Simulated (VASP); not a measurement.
A run of VASP 6.6.1:

The input INCAR:

```
SYSTEM = TiO2
ALGO     = Normal         ! electronic algorithm
EDIFF    = 1E-6           ! SCF threshold, eV
ENCUT    = 520            ! plane-wave cutoff, eV
ISIF     = 2              ! what is computed and relaxed
ISMEAR   = 0              ! smearing method
LASPH    = .True.         ! aspherical terms in the spheres
LCHARG   = .True.         ! write CHGCAR
LELF     = .True.         ! ELF
LREAL    = .False.        ! projectors in reciprocal space
LVHAR    = .True.       
LWAVE    = .False.        ! write WAVECAR
NBANDS   = 33             ! bands
NELM     = 80             ! most SCF steps
PREC     = Accurate       ! precision mode
SIGMA    = 0.05           ! smearing width, eV
```

File KPOINTS:

```
k-points
0
Gamma
  8 8 10
  0 0 0
```

File POSCAR:

```
TiO2
1.0
    4.8442607204      0.0000000000      0.0000000000
    0.0000000000      4.8442607204      0.0000000000
    0.0000000000      0.0000000000      2.9845490299
Ti O
2 4
Direct
    0.0000000000      0.0000000000      0.0000000000
    0.5000000000      0.5000000000      0.5000000000
    0.3039457556      0.3039457556      0.0000000000
    0.1960542444      0.8039457556      0.5000000000
    0.6960542444      0.6960542444      0.0000000000
    0.8039457556      0.1960542444      0.5000000000
```

Potentials or basis: VASP PAW LDA potentials, release 64 (Ti_sv, O).

Launch:

```sh
$ cat potpaw_LDA.64/Ti_sv/POTCAR potpaw_LDA.64/O/POTCAR > POTCAR
$ mpirun -np 1 vasp_std > vasp.out
```

Hardware: 1 thread of Intel(R) Xeon(R) 6975P-C (Granite Rapids), on a shared host.

**Question.** Estimate the wall time of this run.

**Answer.** It took 81 s on 1 thread of Intel(R) Xeon(R) 6975P-C (Granite Rapids), on a shared host, peak memory 0.26 GiB. Counts: scf iterations 19, k points 90.
